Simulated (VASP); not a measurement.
A run of VASP 6.6.1 is set up as follows.

File INCAR:

```
ALGO = Normal
EDIFF = 1E-8
ENCUT = 600
GGA = PS
IBRION = 6
ISIF = 3
ISMEAR = -1
LASPH = T
LCHARG = F
LREAL = F
LWAVE = F
NELM = 100
NFREE = 2
NSW = 1
POTIM = 0.015
PREC = Accurate
SIGMA = 0.05
```

The input KPOINTS:

```
k-points
0
Gamma
  10 10 10
```

POSCAR

```
BN
1.0
    0.0000000000      1.8130010000      1.8130010000
    1.8130010000      0.0000000000      1.8130010000
    1.8130010000      1.8130010000      0.0000000000
N B
1 1
Direct
    0.2500000000      0.2500000000      0.2500000000
    0.0000000000      0.0000000000      0.0000000000
```

Potentials or basis: VASP PAW PBE potentials, release 64 (N, B).

The run is started by

```bash
$ cat potpaw_PBE.64/N/POTCAR potpaw_PBE.64/B/POTCAR > POTCAR
$ mpirun -np 1 vasp_std > vasp.out
```

Task: What does it give for the elastic constants C11, C12, C44?

Result: 764, 165, 440 GPa.

Task: Predict the Voigt bulk modulus.

Result: 365 GPa.

Task: What does it give for the highest phonon frequency at Γ, LO-TO splitting left out?

Result: 1029 cm⁻¹.

Clamped-ion elastic tensor (GPa):
```
764 165 165   0   0   0
165 764 165   0   0   0
165 165 764   0   0   0
  0   0   0 442   0   0
  0   0   0   0 442   0
  0   0   0   0   0 442
```

Pressure term: the cell is under a tension of 6.0 GPa (a pressure of −6.0 GPa), the mean of the first three numbers on the first "in kB" line of OUTCAR. VASP's IBRION = 6 tables leave the pressure out of the nine constants of the upper-left block (C11, C12, …, C33). This is a convention, and it matters only for a stressed cell: the moduli and the test of stability need the slopes of stress against strain, which include it. So 6.0 GPa was taken from those nine, and the others, such as C44, are unchanged. That makes C11 764 GPa in place of 770, and the Voigt bulk modulus 365 GPa in place of 371.

Caveat: the cell is under stress, which shifts elastic constants; the PAW data sets were made with another functional, which shifts forces and pressure a little.

Run time: the PBEsol elastic-constant run behind this (2 atoms in its input) took 3 min on one MPI rank of Intel Xeon Platinum 8375C (Ice Lake). The host was shared, so the time is rough.
